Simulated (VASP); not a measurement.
# HfPdSe4 (P-3m1) in VASP: single point with PBE

Aim: the single point of HfPdSe4 with PBE.

Program: VASP 6.6.1. These are calculated values, not measurements. Logs are shortened: lines on timing, memory, paths and dates and some standing lists are left out, and cuts for length are marked.

**1. The cell of the first run**

The structure is trigonal, space group P-3m1 (No. 164). Conventional cell: a = 3.755 Å, b = 3.755 Å, c = 13.430 Å, α = 90.00°, β = 90.00°, γ = 120.00°. Within 3.5 Å of Hf (site symmetry -3m) lie 6 Se at 2.68 Å. Pd (site symmetry -3m) has 6 Se at 2.53 Å within 3.3 Å. Se (site symmetry 3m) has 3 Hf at 2.68 Å within 3.5 Å. Within 3.4 Å of Se (site symmetry 3m) lie 3 Pd at 2.53 Å and 3 Se at 3.38 Å.

**2. Single point, PBE**

INCAR reads:

```
SYSTEM = HfPdSe4
PREC = Accurate
ENCUT = 500
EDIFF = 1E-6
ISMEAR = 0
SIGMA = 0.02
LREAL = .FALSE.
LASPH = .TRUE.
NELM = 120
ALGO = Normal
ISIF = 2
LWAVE = .FALSE.
LCHARG = .FALSE.
GGA = PE
NBANDS = 31
GGA_COMPAT = .FALSE.
```

KPOINTS reads:

```
regular mesh
0
G
  12 12 4
  0 0 0
```

POSCAR reads:

```
HfPdSe4
1.0
    3.7552773393      0.0000000000      0.0000000000
   -1.8776386696      3.2521655741      0.0000000000
    0.0000000000      0.0000000000     13.4302472597
Hf Pd Se
1 1 4
Direct
    0.0000000000      0.0000000000      0.0000000000
    0.0000000000      0.0000000000      0.5000000000
    0.6666666667      0.3333333333      0.8821189646
    0.6666666667      0.3333333333      0.4032912749
    0.3333333333      0.6666666667      0.5967087251
    0.3333333333      0.6666666667      0.1178810354
```

Potentials or basis: VASP PAW PBE potentials, release 64 (Hf_pv, Pd, Se).

Launch:

```console
$ cat potpaw_PBE.64/Hf_pv/POTCAR potpaw_PBE.64/Pd/POTCAR potpaw_PBE.64/Se/POTCAR > POTCAR
$ mpirun -np 1 vasp_std > vasp.out
```

OUTCAR:

```text
SYSTEM = HfPdSe4
   PREC = Accurate
   ENCUT = 500
   EDIFF = 1E-6
   ISMEAR = 0
   LREAL = .FALSE.
   LASPH = .TRUE.
   NELM = 120
   ISIF = 2
   GGA = PE

 ion  position               nearest neighbor table
   1  0.000  0.000  0.000-   3 2.68   6 2.68   6 2.68   3 2.68   3 2.68   6 2.68
   2  0.000  0.000  0.500-   4 2.53   5 2.53   5 2.53   4 2.53   4 2.53   5 2.53
   3  0.667  0.333  0.882-   1 2.68   1 2.68   1 2.68
   4  0.667  0.333  0.403-   2 2.53   2 2.53   2 2.53
   5  0.333  0.667  0.597-   2 2.53   2 2.53   2 2.53
   6  0.333  0.667  0.118-   1 2.68   1 2.68   1 2.68

  LATTYP: Found a hexagonal cell.
 ALAT       =     3.7552773393
 C/A-ratio  =     3.5763662830

  Lattice vectors:

 A1 = (   3.7552773393,   0.0000000000,   0.0000000000)
 A2 = (  -1.8776386696,   3.2521655741,   0.0000000000)
 A3 = (   0.0000000000,   0.0000000000,  13.4302472597)

Analysis of symmetry for initial positions (statically):
=====================================================================
 Subroutine PRICEL returns:
 Original cell was already a primitive cell.

 Routine SETGRP: Setting up the symmetry group for a
 hexagonal supercell.

 Subroutine GETGRP returns: Found 12 space group operations
 (whereof 12 operations were pure point group operations)
 out of a pool of 24 trial point group operations.

The static configuration has the point symmetry D_3d.

Analysis of symmetry for dynamics (positions and initial velocities):
=====================================================================
 Subroutine PRICEL returns:
 Original cell was already a primitive cell.

 Routine SETGRP: Setting up the symmetry group for a
 hexagonal supercell.

 Subroutine GETGRP returns: Found 12 space group operations
 (whereof 12 operations were pure point group operations)
 out of a pool of 24 trial point group operations.

The dynamic configuration has the point symmetry D_3d.

 Subroutine INISYM returns: Found 12 space group operations
 (whereof 12 operations are pure point group operations),
 and found     1 'primitive' translations

----------------------------------------------------------------------------------------

                                     Primitive cell

  volume of cell :     164.0207

  direct lattice vectors                    reciprocal lattice vectors
     3.755277339  0.000000000  0.000000000     0.266291917  0.153743710  0.000000000
    -1.877638670  3.252165574  0.000000000     0.000000000  0.307487419  0.000000000
     0.000000000  0.000000000 13.430247260     0.000000000  0.000000000  0.074458793

  length of vectors
     3.755277339  3.755277339 13.430247260     0.307487419  0.307487419  0.074458793

  position of ions in fractional coordinates (direct lattice)
     0.000000000  0.000000000  0.000000000
     0.000000000  0.000000000  0.500000000
     0.666666667  0.333333333  0.882118965
     0.666666667  0.333333333  0.403291275
     0.333333333  0.666666667  0.596708725
     0.333333333  0.666666667  0.117881035

  ion indices of the primitive-cell ions
   primitive index   ion index
                 1           1
                 2           2
                 3           3
                 4           4
                 5           5
                 6           6

----------------------------------------------------------------------------------------

 KPOINTS: regular mesh

Automatic generation of k-mesh.
 Grid dimensions read from file:
 generate k-points for:   12   12    4

 Generating k-lattice:

  Cartesian coordinates                     Fractional coordinates (reciprocal lattice)
     0.022190993  0.012811976  0.000000000     0.083333333  0.000000000  0.000000000
     0.000000000  0.025623952  0.000000000     0.000000000  0.083333333  0.000000000
     0.000000000  0.000000000  0.018614698     0.000000000  0.000000000  0.250000000

  Length of vectors
     0.025623952  0.025623952  0.018614698

  Shift w.r.t. Gamma in fractional coordinates (k-lattice)
     0.000000000  0.000000000  0.000000000

 Subroutine IBZKPT returns following result:
 ===========================================

 Found     69 irreducible k-points:

 Following reciprocal coordinates:
            Coordinates               Weight
  0.000000  0.000000  0.000000      1.000000
  0.083333  0.000000  0.000000      6.000000
  0.166667  0.000000  0.000000      6.000000
  0.250000  0.000000  0.000000      6.000000
  0.333333  0.000000  0.000000      6.000000
  0.416667  0.000000  0.000000      6.000000
[... 16 lines left out ...]
  0.166667  0.000000  0.250000      6.000000
  0.000000  0.166667  0.250000      6.000000
 [... further k-points ...]
   k-points           NKPTS =     69   k-points in BZ     NKDIM =     69   number of bands    NBANDS=     31
   number of dos      NEDOS =    301   number of ions     NIONS =      6
   total plane-waves  NPLWV =  76832
   dimension x,y,z NGX =    28 NGY =   28 NGZ =   98
   dimension x,y,z NGXF=    56 NGYF=   56 NGZF=  196
   ions per type =               1   1   4
   NGX,Y,Z   is equivalent  to a cutoff of  12.40, 12.40, 12.13 a.u.
   NGXF,Y,Z  is equivalent  to a cutoff of  24.79, 24.79, 24.26 a.u.
 SYSTEM =  HfPdSe4
   PREC   = accura    normal or accurate (medium, high low for compatibility)
   ISTART =      0    job   : 0-new  1-cont  2-samecut
   ICHARG =      2    charge: 1-file 2-atom 10-const
   ISPIN  =      1    spin polarized calculation?
   LNONCOLLINEAR =      F non collinear calculations
   LSORBIT =      F    spin-orbit coupling
   LASPH  =      T    aspherical Exc in radial PAW
   ENCUT  =  500.0 eV  36.75 Ry    6.06 a.u.   6.85  6.85 24.49*2*pi/ulx,y,z
   NELM   =    120;   NELMIN=  2; NELMDL= -5     # of ELM steps
   EDIFF  = 0.1E-05   stopping-criterion for ELM
   LREAL  =      F    real-space projection
   EDIFFG = 0.1E-04   stopping-criterion for IOM
   NSW    =      0    number of steps for IOM
   IBRION =     -1    ionic relax: 0-MD 1-quasi-New 2-CG
   NFREE  =      0    steps in history (QN), initial steepest desc. (CG)
   ISIF   =      2    stress and relaxation
   ISYM   =      2    0-nonsym 1-usesym 2-fastsym
   POTIM  = 0.5000    time-step for ionic-motion
   TEBEG  =    0.0;   TEEND  =   0.0 temperature during run
   PSTRESS=    0.0 pullay stress
   NELECT =      44.0000    total number of electrons
   NUPDOWN=      -1.0000    fix difference up-down
   EMIN   =  10.00;   EMAX   =-10.00  energy-range for DOS
   EFERMI =   0.00;   METHOD = LEGACY
   ISMEAR =     0;   SIGMA  =   0.02  broadening in eV -4-tet -1-fermi 0-gaus
   EFERMI_NEDOS =   21; number of points for ismear=-14 and -15
   IALGO  =     38    algorithm
   IMIX   =      4    mixing-type and parameters
     AMIX     =   0.40;   BMIX     =  1.00
     AMIX_MAG =   1.60;   BMIX_MAG =  1.00
  volume/ion in A,a.u.               =      27.34       184.48
  Fermi-wavevector in a.u.,A,eV,Ry     =   1.055827  1.995224 15.167380  1.114771
  Thomas-Fermi vector in A             =   2.191040
   LORBIT       =      0    0 simple, 1 ext, 2 COOP (PROOUT), +10 PAW based schemes
   GGA     = PE    functional components
   LHFCALC =     F    Hartree Fock is set to
   AEXX    =    0.0000 exact exchange contribution
   IVDW    =     0    specifies the selected vdW correction
   LEPSILON=     F    determine dielectric tensor
   LRPA    =     F    only Hartree local field effects (RPA)
 non-spin polarized calculation
 Gauss-broadening in eV      SIGMA  =   0.02
  energy-cutoff  :      500.00
  volume of cell :      164.02
 maximum number of plane-waves:      4208
   NGX = 13   NGY = 13   NGZ = 49

 number of electron      44.0000013 magnetization

 Free energy of the ion-electron system (eV)
  ---------------------------------------------------
  ext. energy  EPLUGINS =         0.00000000
  ---------------------------------------------------
  free energy    TOTEN  =       -33.97192619 eV

  energy without entropy =      -33.97192619  energy(sigma->0) =      -33.97192619

 E-fermi :   2.6022     XC(G=0):  -8.8869

 val. band max:        2.4375604954   @ k =   0.0000   0.0000   0.0000
 cond. band min:       3.0031596799   @ k =   0.5000   0.0000   0.0000
 fundamental gap:      0.5655991845
 Fermi energy:         2.6021823129

 k-point     1 :       0.0000    0.0000    0.0000
  band No.  band energies     occupation
      1     -28.8518      2.00000
      2     -28.7893      2.00000
      3     -28.7893      2.00000
      4     -11.2736      2.00000
      5     -10.8439      2.00000
      6      -9.8337      2.00000
[... 23 lines left out ...]
     30       7.3641      0.00000
     31       7.7234      0.00000

 k-point     2 :       0.0833    0.0000    0.0000
  band No.  band energies     occupation
      1     -28.8500      2.00000
      2     -28.7980      2.00000
      3     -28.7913      2.00000
      4     -11.2115      2.00000
      5     -10.7756      2.00000
      6      -9.8267      2.00000
[... 23 lines left out ...]
     30       7.3150      0.00000
     31       8.3768      0.00000

 k-point     3 :       0.1667    0.0000    0.0000
  band No.  band energies     occupation
      1     -28.8452      2.00000
      2     -28.8215      2.00000
      3     -28.7966      2.00000
      4     -11.0334      2.00000
      5     -10.5829      2.00000
      6      -9.8087      2.00000
[... 23 lines left out ...]
     30       8.0884      0.00000
     31       8.9577      0.00000

 k-point     4 :       0.2500    0.0000    0.0000
  band No.  band energies     occupation
      1     -28.8539      2.00000
      2     -28.8380      2.00000
      3     -28.8039      2.00000
      4     -10.7657      2.00000
      5     -10.3055      2.00000
      6      -9.7900      2.00000
[... 635 lines left out ...]
     30       7.3562      0.00000
     31       8.4100      0.00000

 k-point    23 :       0.1667    0.0000    0.2500
  band No.  band energies     occupation
      1     -28.8452      2.00000
      2     -28.8215      2.00000
      3     -28.7966      2.00000
      4     -11.0329      2.00000
      5     -10.5846      2.00000
      6      -9.7943      2.00000
[... 23 lines left out ...]
     30       8.1321      0.00000
     31       8.9376      0.00000

 k-point    24 :       0.0000    0.1667    0.2500
  band No.  band energies     occupation
      1     -28.8452      2.00000
      2     -28.8215      2.00000
      3     -28.7966      2.00000
      4     -11.0329      2.00000
      5     -10.5843      2.00000
      6      -9.7969      2.00000
[... 23 lines left out ...]
     30       8.2121      0.00000
     31       8.9302      0.00000

 [... further k-points ...]
[... 5 lines left out ...]
  --------------------------------------------------------------------------------------
  -------------------------------------------------------------------------------------
  Total       -0.1343911     -0.1343911     -0.1218385     -0.0000000      0.0000000     -0.0000000
  in kB       -1.3127510     -1.3127510     -1.1901352     -0.0000000      0.0000000     -0.0000000
  external PRESSURE =      -1.2718791 kB  Pullay stress =       0.0000000 kB

 VOLUME and BASIS-vectors are now :
 -----------------------------------------------------------------------------
  energy-cutoff  :      500.00
  volume of cell :      164.02
      direct lattice vectors                 reciprocal lattice vectors
     3.755277339  0.000000000  0.000000000     0.266291917  0.153743710  0.000000000
    -1.877638670  3.252165574  0.000000000     0.000000000  0.307487419  0.000000000
     0.000000000  0.000000000 13.430247260     0.000000000  0.000000000  0.074458793

 POSITION                                       TOTAL-FORCE (eV/Angst)
 -----------------------------------------------------------------------------------
      0.00000      0.00000      0.00000         0.000000      0.000000      0.000000
      0.00000      0.00000      6.71512         0.000000      0.000000      0.000000
      1.87764      1.08406     11.84708        -0.000000      0.000000      0.035546
      1.87764      1.08406      5.41630        -0.000000      0.000000      0.001030
     -0.00000      2.16811      8.01395         0.000000      0.000000     -0.001030
     -0.00000      2.16811      1.58317         0.000000     -0.000000     -0.035546
 -----------------------------------------------------------------------------------
    total drift:                               -0.000000      0.000000      0.000000

  FREE ENERGIE OF THE ION-ELECTRON SYSTEM (eV)
  ---------------------------------------------------
  free  energy   TOTEN  =       -33.9719261948 eV

  energy  without entropy=      -33.9719261948  energy(sigma->0) =      -33.97192619
```

It took 8.1 min on 1 thread of Oxide Virtual Turin-like, shared host; peak memory 0.45 GiB.

What came out:

* Free energy: -33.9719 eV
* Pressure: -0.1 GPa
* Largest force: 0.036 eV/Å
* Band gap on the k mesh: 0.57 eV (least direct gap 0.96 eV)

Forces in eV/Å, atoms in the order of the input:
```
Hf   0.000  0.000  0.000
Pd   0.000  0.000  0.000
Se   0.000  0.000  0.036
Se   0.000  0.000  0.001
Se   0.000  0.000 -0.001
Se   0.000  0.000 -0.036
```

Caveat: spin-orbit coupling is left out, which moves the levels of the heavy elements; this functional lacks dispersion, which binds layers or chains, so the pressure and a relaxed spacing across them are unreliable.
